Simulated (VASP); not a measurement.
# LaTe (Fm-3m) in VASP: a series of runs, part 2 of 2

VASP 6.6.1. Earlier steps stand in the parts before.

**3. Electric field gradients, LDA (32.44 Å³/atom)**

This run uses another cell than the first one, of 32.44 Å³/atom.

Input file INCAR:

```
ALGO = Normal ; EDIFF = 1E-8
ENCUT = 520 ; ISIF = 2
ISMEAR = -1 ; LASPH = T
LCHARG = F ; LEFG = T
LREAL = F ; LWAVE = F
NBANDS = 16 ; NELM = 80
PREC = Accurate ; SIGMA = 0.08
```

Input file KPOINTS:

```
k-points
0
Gamma
  10 10 10
```

Input file POSCAR:

```
LaTe
1.0
    0.0000000000      3.1894490151      3.1894490151
    3.1894490151      0.0000000000      3.1894490151
    3.1894490151      3.1894490151      0.0000000000
La Te
1 1
Direct
    0.0000000000      0.0000000000      0.0000000000
    0.5000000000      0.5000000000      0.5000000000
```

Potentials or basis: VASP PAW LDA potentials, release 64 (La, Te).

On the command line:

```
cat potpaw_LDA.64/La/POTCAR potpaw_LDA.64/Te/POTCAR > POTCAR
mpirun -np 1 vasp_std > vasp.out
```

OUTCAR:

```text
EDIFF = 1E-8
   ENCUT = 520
   ISIF = 2
   ISMEAR = -1
   LASPH = T
   LREAL = F
   NELM = 80
   PREC = Accurate

 ion  position               nearest neighbor table
   1  0.000  0.000  0.000-   2 3.19   2 3.19   2 3.19   2 3.19   2 3.19   2 3.19
   2  0.500  0.500  0.500-   1 3.19   1 3.19   1 3.19   1 3.19   1 3.19   1 3.19

  LATTYP: Found a face centered cubic cell.
 ALAT       =     6.3788980302

  Lattice vectors:

 A1 = (   0.0000000000,   3.1894490151,   3.1894490151)
 A2 = (   3.1894490151,   0.0000000000,   3.1894490151)
 A3 = (   3.1894490151,   3.1894490151,   0.0000000000)

Analysis of symmetry for initial positions (statically):
=====================================================================
 Subroutine PRICEL returns:
 Original cell was already a primitive cell.

 Routine SETGRP: Setting up the symmetry group for a
 face centered cubic supercell.

 Subroutine GETGRP returns: Found 48 space group operations
 (whereof 48 operations were pure point group operations)
 out of a pool of 48 trial point group operations.

The static configuration has the point symmetry O_h .

Analysis of symmetry for dynamics (positions and initial velocities):
=====================================================================
 Subroutine PRICEL returns:
 Original cell was already a primitive cell.

 Routine SETGRP: Setting up the symmetry group for a
 face centered cubic supercell.

 Subroutine GETGRP returns: Found 48 space group operations
 (whereof 48 operations were pure point group operations)
 out of a pool of 48 trial point group operations.

The dynamic configuration has the point symmetry O_h .

 Subroutine INISYM returns: Found 48 space group operations
 (whereof 48 operations are pure point group operations),
 and found     1 'primitive' translations

----------------------------------------------------------------------------------------

                                     Primitive cell

  volume of cell :      64.8899

  direct lattice vectors                    reciprocal lattice vectors
     0.000000000  3.189449015  3.189449015    -0.156766889  0.156766889  0.156766889
     3.189449015  0.000000000  3.189449015     0.156766889 -0.156766889  0.156766889
     3.189449015  3.189449015  0.000000000     0.156766889  0.156766889 -0.156766889

  length of vectors
     4.510562054  4.510562054  4.510562054     0.271528217  0.271528217  0.271528217

  position of ions in fractional coordinates (direct lattice)
     0.000000000  0.000000000  0.000000000
     0.500000000  0.500000000  0.500000000

  ion indices of the primitive-cell ions
   primitive index   ion index
                 1           1
                 2           2

----------------------------------------------------------------------------------------
[... 74 lines left out ...]
   IBRION =     -1    ionic relax: 0-MD 1-quasi-New 2-CG
   NFREE  =      0    steps in history (QN), initial steepest desc. (CG)
   ISIF   =      2    stress and relaxation
   ISYM   =      2    0-nonsym 1-usesym 2-fastsym
   POTIM  = 0.5000    time-step for ionic-motion
   TEBEG  =    0.0;   TEEND  =   0.0 temperature during run
   PSTRESS=    0.0 pullay stress
   NELECT =      17.0000    total number of electrons
   NUPDOWN=      -1.0000    fix difference up-down
   EMIN   =  10.00;   EMAX   =-10.00  energy-range for DOS
   EFERMI =   0.00;   METHOD = LEGACY
   ISMEAR =    -1;   SIGMA  =   0.08  broadening in eV -4-tet -1-fermi 0-gaus
   EFERMI_NEDOS =   21; number of points for ismear=-14 and -15
   IALGO  =     38    algorithm
   IMIX   =      4    mixing-type and parameters
     AMIX     =   0.40;   BMIX     =  1.00
     AMIX_MAG =   1.60;   BMIX_MAG =  1.00
  volume/ion in A,a.u.               =      32.44       218.95
  Fermi-wavevector in a.u.,A,eV,Ry     =   1.047528  1.979540 14.929864  1.097314
  Thomas-Fermi vector in A             =   2.182411
   LORBIT       =      0    0 simple, 1 ext, 2 COOP (PROOUT), +10 PAW based schemes
   GGA     = CA    functional components
   LHFCALC =     F    Hartree Fock is set to
   AEXX    =    0.0000 exact exchange contribution
   IVDW    =     0    specifies the selected vdW correction
   LEPSILON=     F    determine dielectric tensor
   LRPA    =     F    only Hartree local field effects (RPA)
 non-spin polarized calculation
  energy-cutoff  :      520.00
  volume of cell :       64.89
 maximum number of plane-waves:      1807
 NGX is ok and might be reduce to    36

 number of electron      17.0000000 magnetization

 Free energy of the ion-electron system (eV)
  ---------------------------------------------------
  ext. energy  EPLUGINS =         0.00000000
  ---------------------------------------------------
  free energy    TOTEN  =       -12.63502638 eV

  energy without entropy =      -12.60351321  energy(sigma->0) =      -12.61926980

 E-fermi :   8.4362     XC(G=0):  -9.8688

 val. band max:        8.4352471044   @ k =  -0.1000   0.1000   0.0000
 cond. band min:       8.4572649224   @ k =  -0.4000   0.4000   0.2000
 fundamental gap:      0.0220178180
 Fermi energy:         8.4362102276

 k-point     1 :       0.0000    0.0000    0.0000
  band No.  band energies     occupation
      1     -24.7740      2.00000
      2      -8.4855      2.00000
      3      -8.4855      2.00000
      4      -8.4855      2.00000
      5      -3.9393      2.00000
      6       6.1661      2.00000
[... 433 lines left out ...]
      3      -8.5963      2.00000
      4      -8.5838      2.00000
      5      -3.3918      2.00000
      6       4.2215      2.00000
[... 8 lines left out ...]
     15       9.9629      0.00000
     16      10.1334      0.00000

 [... further k-points ...]

------------------------ aborting loop because EDIFF is reached ----------------------------------------

  FORCE on cell =-STRESS in cart. coord.  units (eV):
  Direction    XX          YY          ZZ          XY          YZ          ZX
  --------------------------------------------------------------------------------------
  -------------------------------------------------------------------------------------
  Total       -0.3831751     -0.3831751     -0.3831751      0.0000000      0.0000000      0.0000000
  in kB       -9.4608644     -9.4608644     -9.4608644      0.0000000      0.0000000      0.0000000
  external PRESSURE =      -9.4608644 kB  Pullay stress =       0.0000000 kB

 VOLUME and BASIS-vectors are now :
 -----------------------------------------------------------------------------
  energy-cutoff  :      520.00
  volume of cell :       64.89
      direct lattice vectors                 reciprocal lattice vectors
     0.000000000  3.189449015  3.189449015    -0.156766889  0.156766889  0.156766889
     3.189449015  0.000000000  3.189449015     0.156766889 -0.156766889  0.156766889
     3.189449015  3.189449015  0.000000000     0.156766889  0.156766889 -0.156766889

 POSITION                                       TOTAL-FORCE (eV/Angst)
 -----------------------------------------------------------------------------------
      0.00000      0.00000      0.00000         0.000000      0.000000     -0.000000
      3.18945      3.18945      3.18945        -0.000000     -0.000000      0.000000
 -----------------------------------------------------------------------------------
    total drift:                                0.000000      0.000000      0.000000

  FREE ENERGIE OF THE ION-ELECTRON SYSTEM (eV)
  ---------------------------------------------------
  free  energy   TOTEN  =       -12.6350263809 eV

  energy  without entropy=      -12.6035132103  energy(sigma->0) =      -12.61926980

 Electric field gradients (V/A^2)
---------------------------------------------------------------------
 ion       V_xx      V_yy      V_zz      V_xy      V_xz      V_yz
---------------------------------------------------------------------
   1      -0.000     0.000     0.000    -0.000    -0.000    -0.000
   2      -0.000     0.000     0.000    -0.000    -0.000    -0.000
---------------------------------------------------------------------

 Electric field gradients after diagonalization (V/A^2)
 (convention: |V_zz| > |V_xx| > |V_yy|)
----------------------------------------------------------------------
 ion       V_xx      V_yy      V_zz     asymmetry (V_yy - V_xx)/ V_zz
----------------------------------------------------------------------
   1       0.000     0.000    -0.000       0.000
   2       0.000     0.000    -0.000       0.000
----------------------------------------------------------------------

           NMR quadrupolar parameters

 Cq : quadrupolar parameter    Cq=e*Q*V_zz/h
 eta: asymmetry parameters     (V_yy - V_xx)/ V_zz
 Q  : nuclear electric quadrupole moment in mb (millibarn)
----------------------------------------------------------------------
 ion       Cq(MHz)       eta       Q (mb)
----------------------------------------------------------------------
   1      -0.000       0.000       1.000
   2      -0.000       0.000       1.000
----------------------------------------------------------------------
```

OSZICAR:

```text
N       E                     dE             d eps       ncg     rms          rms(c)
DAV:   1     0.134353438777E+03    0.13435E+03   -0.57381E+03  1512   0.124E+03
DAV:   2     0.333003836701E+01   -0.13102E+03   -0.11681E+03  1912   0.188E+02
DAV:   3    -0.118750037515E+02   -0.15205E+02   -0.14783E+02  2192   0.981E+01
DAV:   4    -0.127047938103E+02   -0.82979E+00   -0.82494E+00  2640   0.187E+01
DAV:   5    -0.127227608332E+02   -0.17967E-01   -0.17910E-01  2024   0.249E+00    0.389E+00
DAV:   6    -0.126507805215E+02    0.71980E-01   -0.25293E-01  2488   0.439E+00    0.253E+00
DAV:   7    -0.126375990191E+02    0.13182E-01   -0.16266E-02  1920   0.712E-01    0.108E+00
DAV:   8    -0.126352076716E+02    0.23913E-02   -0.63595E-03  2672   0.455E-01    0.130E-01
DAV:   9    -0.126350474128E+02    0.16026E-03   -0.18758E-03  2336   0.204E-01    0.633E-02
DAV:  10    -0.126350298568E+02    0.17556E-04   -0.11003E-04  2472   0.788E-02    0.396E-02
DAV:  11    -0.126350268165E+02    0.30402E-05   -0.52966E-05  2616   0.455E-02    0.577E-03
DAV:  12    -0.126350264666E+02    0.34991E-06   -0.28617E-06  2560   0.142E-02    0.483E-03
DAV:  13    -0.126350264262E+02    0.40430E-07   -0.10966E-06  2600   0.868E-03    0.198E-03
DAV:  14    -0.126350263827E+02    0.43446E-07   -0.22669E-07  2336   0.312E-03    0.645E-04
DAV:  15    -0.126350263809E+02    0.18235E-08   -0.68495E-09  1824   0.793E-04
   1 F= -.12635026E+02 E0= -.12619270E+02  d E =-.315132E-01
```

It took 27 s on 1 thread of Intel Xeon 8481C, shared host; peak memory 0.22 GiB.

Results:

```yaml
Free_energy: -12.6350 eV
Pressure: -0.9 GPa
Band_gap_on_the_k_mesh: zero (an odd number of electrons rules out a gap without spin polarisation)
Largest_electric_field_gradient_by_atom: under 0.05 V/Å² on every atom
```

Levels at points of the mesh, in eV from the Fermi level:
```csv
k point,band 5,band 6,band 7,band 8,band 9,band 10,band 11,band 12,band 13,band 14
"(0.00, 0.00, 0.00)",-12.38,-2.27,-2.27,-2.27,-0.02,-0.02,-0.02,0.69,0.69,1.03
"(0.50, 0.00, 0.00)",-11.17,-5.29,-3.92,-3.92,0.78,1.13,1.13,1.36,1.36,1.46
"(0.50, 0.50, 0.00)",-12.03,-3.58,-2.66,-2.66,-1.66,1.23,1.24,1.32,1.32,1.46
```

Caveat: spin-orbit coupling is left out, which moves the levels of the heavy elements; an odd number of electrons without spin polarisation forces a metal; a magnetic or distorted state may lie lower.

The gap in the log of VASP goes by the Fermi energy; the results here count the filled bands.